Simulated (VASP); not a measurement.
# Pd (Im-3m) in VASP: a series of runs

Runs on Pd. Level: LDA. Tasks: single point, relaxation of cell and atoms.

All numbers are computed with VASP 6.6.1; they aren't measurements. Logs are shortened: lines on timing, memory, paths and dates and some standing lists are left out, and cuts for length are marked.

**1. The cell of the first run**

Symmetry: Im-3m, No. 229, cubic system. The conventional cell has a = 3.086 Å, b = 3.086 Å, c = 3.086 Å, α = 90.00°, β = 90.00°, γ = 90.00°. Within 3.5 Å of Pd (site symmetry m-3m) lie 14 Pd at 2.67 to 3.09 Å.

This isn't the form of Pd at room conditions, which is fcc.

**2. Single point, LDA**

The input, INCAR:

```
SYSTEM = Pd
PREC = Accurate
ENCUT = 500
EDIFF = 1E-6
ISMEAR = 0
SIGMA = 0.1
LREAL = .False.
LASPH = .True.
NELM = 120
ALGO = Normal
ISIF = 2
LWAVE = .False.
LCHARG = .True.
LELF = .True.
LVHAR = .True.
NBANDS = 11
GGA_COMPAT = .False.
```

The input, KPOINTS:

```
regular mesh
0
Gamma
  8 8 8
  0 0 0
```

The input, POSCAR:

```
Pd
1.0
   -1.5431889841      1.5431889841      1.5431889841
    1.5431889841     -1.5431889841      1.5431889841
    1.5431889841      1.5431889841     -1.5431889841
Pd
1
Direct
    0.0000000000      0.0000000000      0.0000000000
```

Potentials or basis: VASP PAW LDA potentials, release 64 (Pd).

The run is started by

```sh
$ cat potpaw_LDA.64/Pd/POTCAR > POTCAR
$ mpirun -np 1 vasp_std > vasp.out
```

OUTCAR:

```text
SYSTEM = Pd
   PREC = Accurate
   ENCUT = 500
   EDIFF = 1E-6
   ISMEAR = 0
   LREAL = .False.
   LASPH = .True.
   NELM = 120
   ISIF = 2

 ion  position               nearest neighbor table
   1  0.000  0.000  0.000-

  LATTYP: Found a body centered cubic cell.
 ALAT       =     3.0863779682

  Lattice vectors:

 A1 = (  -1.5431889841,   1.5431889841,   1.5431889841)
 A2 = (   1.5431889841,  -1.5431889841,   1.5431889841)
 A3 = (   1.5431889841,   1.5431889841,  -1.5431889841)

Analysis of symmetry for initial positions (statically):
=====================================================================
 Subroutine PRICEL returns:
 Original cell was already a primitive cell.

 Routine SETGRP: Setting up the symmetry group for a
 body centered cubic supercell.

 Subroutine GETGRP returns: Found 48 space group operations
 (whereof 48 operations were pure point group operations)
 out of a pool of 48 trial point group operations.

The static configuration has the point symmetry O_h .

Analysis of symmetry for dynamics (positions and initial velocities):
=====================================================================
 Subroutine PRICEL returns:
 Original cell was already a primitive cell.

 Routine SETGRP: Setting up the symmetry group for a
 body centered cubic supercell.

 Subroutine GETGRP returns: Found 48 space group operations
 (whereof 48 operations were pure point group operations)
 out of a pool of 48 trial point group operations.

The dynamic configuration has the point symmetry O_h .

 Subroutine INISYM returns: Found 48 space group operations
 (whereof 48 operations are pure point group operations),
 and found     1 'primitive' translations

----------------------------------------------------------------------------------------

                                     Primitive cell

  volume of cell :      14.7000

  direct lattice vectors                    reciprocal lattice vectors
    -1.543188984  1.543188984  1.543188984     0.000000000  0.324004386  0.324004386
     1.543188984 -1.543188984  1.543188984     0.324004386  0.000000000  0.324004386
     1.543188984  1.543188984 -1.543188984     0.324004386  0.324004386  0.000000000

  length of vectors
     2.672881726  2.672881726  2.672881726     0.458211398  0.458211398  0.458211398

  position of ions in fractional coordinates (direct lattice)
     0.000000000  0.000000000  0.000000000

  ion indices of the primitive-cell ions
   primitive index   ion index
                 1           1

----------------------------------------------------------------------------------------

 KPOINTS: regular mesh

Automatic generation of k-mesh.
 Grid dimensions read from file:
 generate k-points for:    8    8    8

 Generating k-lattice:

  Cartesian coordinates                     Fractional coordinates (reciprocal lattice)
     0.000000000  0.040500548  0.040500548     0.125000000  0.000000000  0.000000000
     0.040500548  0.000000000  0.040500548     0.000000000  0.125000000  0.000000000
     0.040500548  0.040500548  0.000000000     0.000000000  0.000000000  0.125000000

  Length of vectors
     0.057276425  0.057276425  0.057276425

  Shift w.r.t. Gamma in fractional coordinates (k-lattice)
     0.000000000  0.000000000  0.000000000

 Subroutine IBZKPT returns following result:
 ===========================================

 Found     29 irreducible k-points:

 Following reciprocal coordinates:
            Coordinates               Weight
  0.000000  0.000000  0.000000      1.000000
  0.125000  0.000000  0.000000     12.000000
  0.250000  0.000000  0.000000     12.000000
  0.375000  0.000000  0.000000     12.000000
  0.500000  0.000000  0.000000      6.000000
  0.125000  0.125000  0.000000     24.000000
[... 16 lines left out ...]
 -0.250000  0.250000  0.250000      6.000000
 -0.375000  0.375000  0.250000     24.000000
 [... further k-points ...]
   k-points           NKPTS =     29   k-points in BZ     NKDIM =     29   number of bands    NBANDS=     11
   number of dos      NEDOS =    301   number of ions     NIONS =      1
   total plane-waves  NPLWV =   8000
   dimension x,y,z NGX =    20 NGY =   20 NGZ =   20
   dimension x,y,z NGXF=    40 NGYF=   40 NGZF=   40
   ions per type =               1
   NGX,Y,Z   is equivalent  to a cutoff of  12.44, 12.44, 12.44 a.u.
   NGXF,Y,Z  is equivalent  to a cutoff of  24.88, 24.88, 24.88 a.u.
 SYSTEM =  Pd
   PREC   = accura    normal or accurate (medium, high low for compatibility)
   ISTART =      0    job   : 0-new  1-cont  2-samecut
   ICHARG =      2    charge: 1-file 2-atom 10-const
   ISPIN  =      1    spin polarized calculation?
   LNONCOLLINEAR =      F non collinear calculations
   LSORBIT =      F    spin-orbit coupling
   LASPH  =      T    aspherical Exc in radial PAW
   ENCUT  =  500.0 eV  36.75 Ry    6.06 a.u.   4.87  4.87  4.87*2*pi/ulx,y,z
   NELM   =    120;   NELMIN=  2; NELMDL= -5     # of ELM steps
   EDIFF  = 0.1E-05   stopping-criterion for ELM
   LREAL  =      F    real-space projection
   EDIFFG = 0.1E-04   stopping-criterion for IOM
   NSW    =      0    number of steps for IOM
   IBRION =     -1    ionic relax: 0-MD 1-quasi-New 2-CG
   NFREE  =      0    steps in history (QN), initial steepest desc. (CG)
   ISIF   =      2    stress and relaxation
   ISYM   =      2    0-nonsym 1-usesym 2-fastsym
   POTIM  = 0.5000    time-step for ionic-motion
   TEBEG  =    0.0;   TEEND  =   0.0 temperature during run
   PSTRESS=    0.0 pullay stress
   NELECT =      10.0000    total number of electrons
   NUPDOWN=      -1.0000    fix difference up-down
   EMIN   =  10.00;   EMAX   =-10.00  energy-range for DOS
   EFERMI =   0.00;   METHOD = LEGACY
   ISMEAR =     0;   SIGMA  =   0.10  broadening in eV -4-tet -1-fermi 0-gaus
   EFERMI_NEDOS =   21; number of points for ismear=-14 and -15
   IALGO  =     38    algorithm
   IMIX   =      4    mixing-type and parameters
     AMIX     =   0.40;   BMIX     =  1.00
     AMIX_MAG =   1.60;   BMIX_MAG =  1.00
  volume/ion in A,a.u.               =      14.70        99.20
  Fermi-wavevector in a.u.,A,eV,Ry     =   1.439801  2.720829 28.205233  2.073026
  Thomas-Fermi vector in A             =   2.558616
   LORBIT       =      0    0 simple, 1 ext, 2 COOP (PROOUT), +10 PAW based schemes
   GGA     = CA    functional components
   LHFCALC =     F    Hartree Fock is set to
   AEXX    =    0.0000 exact exchange contribution
   IVDW    =     0    specifies the selected vdW correction
   LEPSILON=     F    determine dielectric tensor
   LRPA    =     F    only Hartree local field effects (RPA)
 non-spin polarized calculation
 Gauss-broadening in eV      SIGMA  =   0.10
  energy-cutoff  :      500.00
  volume of cell :       14.70
 maximum number of plane-waves:       384
   NGX =  9   NGY =  9   NGZ =  9

 number of electron      10.0000000 magnetization

 number of electron       9.9999999 magnetization

 Free energy of the ion-electron system (eV)
  ---------------------------------------------------
  ext. energy  EPLUGINS =         0.00000000
  ---------------------------------------------------
  free energy    TOTEN  =        -6.40810718 eV

  energy without entropy =       -6.39823577  energy(sigma->0) =       -6.40317148

 E-fermi :   9.6153     XC(G=0): -13.5338

 val. band max:        9.6116669882   @ k =  -0.3750   0.5000   0.1250
 cond. band min:       9.6495148091   @ k =  -0.3750   0.5000   0.2500
 fundamental gap:      0.0378478209
 Fermi energy:         9.6152738523

 k-point     1 :       0.0000    0.0000    0.0000
  band No.  band energies     occupation
      1       2.3926      2.00000
      2       6.6383      2.00000
      3       6.6383      2.00000
      4       6.6383      2.00000
      5       8.6985      2.00000
      6       8.6985      2.00000
      7      28.9699      0.00000
      8      28.9699      0.00000
      9      28.9699      0.00000
     10      35.5755      0.00000
     11      37.6749      0.00000

 k-point     2 :       0.1250    0.0000    0.0000
  band No.  band energies     occupation
      1       2.9748      2.00000
      2       6.4405      2.00000
      3       6.6426      2.00000
      4       7.0658      2.00000
      5       8.4946      2.00000
      6       8.7153      2.00000
      7      28.4812      0.00000
      8      28.9321      0.00000
      9      29.6941      0.00000
     10      34.7841      0.00000
     11      35.1770      0.00000

 k-point     3 :       0.2500    0.0000    0.0000
  band No.  band energies     occupation
      1       4.1935      2.00000
      2       5.9920      2.00000
      3       6.9219      2.00000
      4       8.2129      2.00000
      5       8.3592      2.00000
      6       8.7817      2.00000
      7      25.1571      0.00000
      8      27.4304      0.00000
      9      31.4961      0.00000
     10      32.3723      0.00000
     11      34.2492      0.00000

 k-point     4 :       0.3750    0.0000    0.0000
  band No.  band energies     occupation
      1       4.4053      2.00000
      2       5.5785      2.00000
      3       8.4592      2.00000
      4       8.8874      2.00000
      5       9.0429      2.00000
      6       9.5954      1.22111
      7      20.3880      0.00000
      8      25.4953      0.00000
      9      28.8205      0.00000
     10      33.3634      0.00000
     11      34.7721      0.00000

 k-point     5 :       0.5000    0.0000    0.0000
  band No.  band energies     occupation
      1       4.2592      2.00000
      2       5.4161      2.00000
      3       8.6144      2.00000
      4       8.9439      2.00000
      5      10.2749      0.00000
      6      10.9683      0.00000
      7      17.5802      0.00000
      8      24.7353      0.00000
      9      27.3796      0.00000
     10      34.1409      0.00000
     11      35.1303      0.00000
[... 211 lines left out ...]
 k-point    21 :      -0.3750   -0.3750    0.1250
  band No.  band energies     occupation
      1       5.8886      2.00000
      2       5.8886      2.00000
      3       5.9043      2.00000
      4       9.0518      2.00000
      5       9.0518      2.00000
      6      17.6966      0.00000
      7      17.6966      0.00000
      8      18.4100      0.00000
      9      31.0758      0.00000
     10      31.0758      0.00000
     11      31.4143      0.00000

 k-point    22 :       0.2500    0.2500    0.2500
  band No.  band energies     occupation
      1       6.0023      2.00000
      2       6.0023      2.00000
      3       6.0023      2.00000
      4       8.9947      2.00000
      5       8.9947      2.00000
      6      18.3871      0.00000
      7      19.1811      0.00000
      8      19.1811      0.00000
      9      19.1811      0.00000
     10      35.6310      0.00000
     11      40.4389      0.00000

 k-point    23 :      -0.2500    0.2500    0.2500
  band No.  band energies     occupation
      1       5.4842      2.00000
      2       6.3212      2.00000
      3       7.2872      2.00000
      4       7.2872      2.00000
      5       8.1319      2.00000
      6      10.3414      0.00000
      7      26.6040      0.00000
      8      26.6099      0.00000
      9      26.6099      0.00000
     10      27.3204      0.00000
     11      35.5741      0.00000

 k-point    24 :      -0.3750    0.3750    0.2500
  band No.  band energies     occupation
      1       5.3717      2.00000
      2       5.7782      2.00000
      3       7.2934      2.00000
      4       7.8972      2.00000
      5       9.3331      1.99993
      6      12.5572      0.00000
      7      21.5924      0.00000
      8      24.0495      0.00000
      9      26.5393      0.00000
     10      28.9680      0.00000
     11      35.4843      0.00000

 [... further k-points ...]

------------------------ aborting loop because EDIFF is reached ----------------------------------------

  FORCE on cell =-STRESS in cart. coord.  units (eV):
  Direction    XX          YY          ZZ          XY          YZ          ZX
  --------------------------------------------------------------------------------------
  -------------------------------------------------------------------------------------
  Total       -0.5078995     -0.5078995     -0.5078995     -0.0000000     -0.0000000      0.0000000
  in kB      -55.3568041    -55.3568041    -55.3568041     -0.0000000     -0.0000000      0.0000000
  external PRESSURE =     -55.3568041 kB  Pullay stress =       0.0000000 kB

 VOLUME and BASIS-vectors are now :
 -----------------------------------------------------------------------------
  energy-cutoff  :      500.00
  volume of cell :       14.70
      direct lattice vectors                 reciprocal lattice vectors
    -1.543188984  1.543188984  1.543188984     0.000000000  0.324004386  0.324004386
     1.543188984 -1.543188984  1.543188984     0.324004386  0.000000000  0.324004386
     1.543188984  1.543188984 -1.543188984     0.324004386  0.324004386  0.000000000

 POSITION                                       TOTAL-FORCE (eV/Angst)
 -----------------------------------------------------------------------------------
      0.00000      0.00000      0.00000         0.000000      0.000000      0.000000
 -----------------------------------------------------------------------------------
    total drift:                                0.000000     -0.000000      0.000000

  FREE ENERGIE OF THE ION-ELECTRON SYSTEM (eV)
  ---------------------------------------------------
  free  energy   TOTEN  =        -6.4081071788 eV

  energy  without entropy=       -6.3982357712  energy(sigma->0) =       -6.40317148
```

Wall time 3.8 s (1 thread of Intel Xeon 8481C, shared host); peak memory 0.12 GiB.

What came out:

* Free energy: -6.4081 eV
* Pressure: -5.5 GPa
* Band gap on the k mesh: zero (bands 5 and 6 overlap by 1.58 eV)

Caveat: the cell stands under tension.

**3. Relaxation of cell and atoms, LDA**

The input, INCAR:

```
SYSTEM = Pd
PREC = Accurate ; ENCUT = 500
EDIFF = 1E-7 ; ISMEAR = 0
SIGMA = 0.1 ; LREAL = .FALSE.
LASPH = .TRUE. ; NELM = 120
ALGO = Normal ; ISIF = 3
LWAVE = .FALSE. ; LCHARG = .FALSE.
GGA = CA ; IBRION = 2
NSW = 100 ; EDIFFG = -0.002
GGA_COMPAT = .FALSE. ; NELMIN = 4
```

The input, KPOINTS:

```
regular mesh
0
G
  14 14 14
  0 0 0
```

POSCAR is that of step 2.

Potentials or basis: VASP PAW LDA potentials, release 64 (Pd).

The run is started by

```sh
$ cat potpaw_LDA.64/Pd/POTCAR > POTCAR
$ mpirun -np 1 vasp_std > vasp.out
```

OUTCAR:

```text
SYSTEM = Pd
   PREC = Accurate
   ENCUT = 500
   EDIFF = 1E-7
   ISMEAR = 0
   LREAL = .FALSE.
   LASPH = .TRUE.
   NELM = 120
   ISIF = 3
   GGA = CA
   IBRION = 2
   NSW = 100
   EDIFFG = -0.002
   NELMIN = 4

 ion  position               nearest neighbor table
   1  0.000  0.000  0.000-

  LATTYP: Found a body centered cubic cell.
 ALAT       =     3.0863779682

  Lattice vectors:

 A1 = (  -1.5431889841,   1.5431889841,   1.5431889841)
 A2 = (   1.5431889841,  -1.5431889841,   1.5431889841)
 A3 = (   1.5431889841,   1.5431889841,  -1.5431889841)

Analysis of symmetry for initial positions (statically):
=====================================================================
 Subroutine PRICEL returns:
 Original cell was already a primitive cell.

 Routine SETGRP: Setting up the symmetry group for a
 body centered cubic supercell.

 Subroutine GETGRP returns: Found 48 space group operations
 (whereof 48 operations were pure point group operations)
 out of a pool of 48 trial point group operations.

The static configuration has the point symmetry O_h .

Analysis of symmetry for dynamics (positions and initial velocities):
=====================================================================
 Subroutine PRICEL returns:
 Original cell was already a primitive cell.
[... 143 lines left out ...]
   NGX =  9   NGY =  9   NGZ =  9

--------------------------------------- Ionic step        1  -------------------------------------------

 number of electron      10.0000000 magnetization

 number of electron       9.9999999 magnetization

 Free energy of the ion-electron system (eV)
  ---------------------------------------------------
  ext. energy  EPLUGINS =         0.00000000
  ---------------------------------------------------
  free energy    TOTEN  =        -6.42563855 eV

  energy without entropy =       -6.41814897  energy(sigma->0) =       -6.42189376

 E-fermi :   9.6153     XC(G=0): -13.5337

 val. band max:        9.5874986464   @ k =  -0.4286  -0.4286   0.2143
 cond. band min:       9.6158349842   @ k =   0.2143   0.1429   0.0000
 fundamental gap:      0.0283363377
 Fermi energy:         9.6153207178

 k-point     1 :       0.0000    0.0000    0.0000
  band No.  band energies     occupation
      1       2.3926      2.00000
      2       6.6405      2.00000
      3       6.6405      2.00000
      4       6.6405      2.00000
      5       8.6924      2.00000
      6       8.6924      2.00000
      7      28.9705      0.00000
      8      28.9705      0.00000
      9      28.9705      0.00000
[... 380 lines left out ...]
--------------------------------------- Ionic step        4  -------------------------------------------

 number of electron       9.9999995 magnetization

 Free energy of the ion-electron system (eV)
  ---------------------------------------------------
  ext. energy  EPLUGINS =         0.00000000
  ---------------------------------------------------
  free energy    TOTEN  =        -6.43353279 eV

  energy without entropy =       -6.42619468  energy(sigma->0) =       -6.42986374

 E-fermi :  10.1169     XC(G=0): -13.7117

 val. band max:       10.1117952657   @ k =   0.2143   0.1429   0.0000
 cond. band min:      10.1388469605   @ k =   0.5000   0.5000   0.4286
 fundamental gap:      0.0270516947
 Fermi energy:        10.1169108367

 k-point     1 :       0.0000    0.0000    0.0000
  band No.  band energies     occupation
      1       2.6714      2.00000
      2       7.0085      2.00000
      3       7.0085      2.00000
      4       7.0085      2.00000
      5       9.1503      2.00000
      6       9.1503      2.00000
      7      29.5286      0.00000
      8      29.5286      0.00000
      9      29.5286      0.00000
[... 304 lines left out ...]
  FREE ENERGIE OF THE ION-ELECTRON SYSTEM (eV)
  ---------------------------------------------------
  free  energy   TOTEN  =        -6.4335327944 eV

  energy  without entropy=       -6.4261946823  energy(sigma->0) =       -6.42986374

 reached required accuracy - stopping structural energy minimisation
```

Wall time 25 s (1 thread of Intel Xeon 8481C, shared host); peak memory 0.14 GiB.

Results:

```yaml
Free_energy: -6.4335 eV
Relaxed_volume: 14.28 Å³/atom
Relaxed_cell: a = 2.647 Å, b = 2.647 Å, c = 2.647 Å, α = 109.47°, β = 109.47°, γ = 109.47°
Space_group_after_relaxing_to_0.1_Å: Im-3m (No. 229)
Energy_gained_by_relaxing: 7.9 meV/atom
Ionic_steps: 4
Pressure_after_relaxing: 0.0 GPa
Band_gap_on_the_k_mesh: zero (bands 5 and 6 overlap by 1.79 eV)
```

The path:
```
step  energy change (eV)  largest force (eV/Å)  pressure (GPa)  volume (Å³)
   1              0.0000                0.0000           -5.87        14.70
   2              0.0180                0.0000           12.57        13.58
   3             -0.0079                0.0000           -0.10        14.29
   4             -0.0079                0.0000            0.02        14.28
```

Final structure:
```cif
data_structure
_symmetry_space_group_name_H-M 'P 1'
_symmetry_Int_Tables_number 1
_cell_length_a 2.6472
_cell_length_b 2.6472
_cell_length_c 2.6472
_cell_angle_alpha 109.471
_cell_angle_beta 109.471
_cell_angle_gamma 109.471
_cell_volume 14.28
loop_
_atom_site_label
_atom_site_type_symbol
_atom_site_fract_x
_atom_site_fract_y
_atom_site_fract_z
_atom_site_occupancy
Pd1 Pd 0.00000 0.00000 0.00000 1
```

The gap in the log of VASP goes by the Fermi energy; the results here count the filled bands.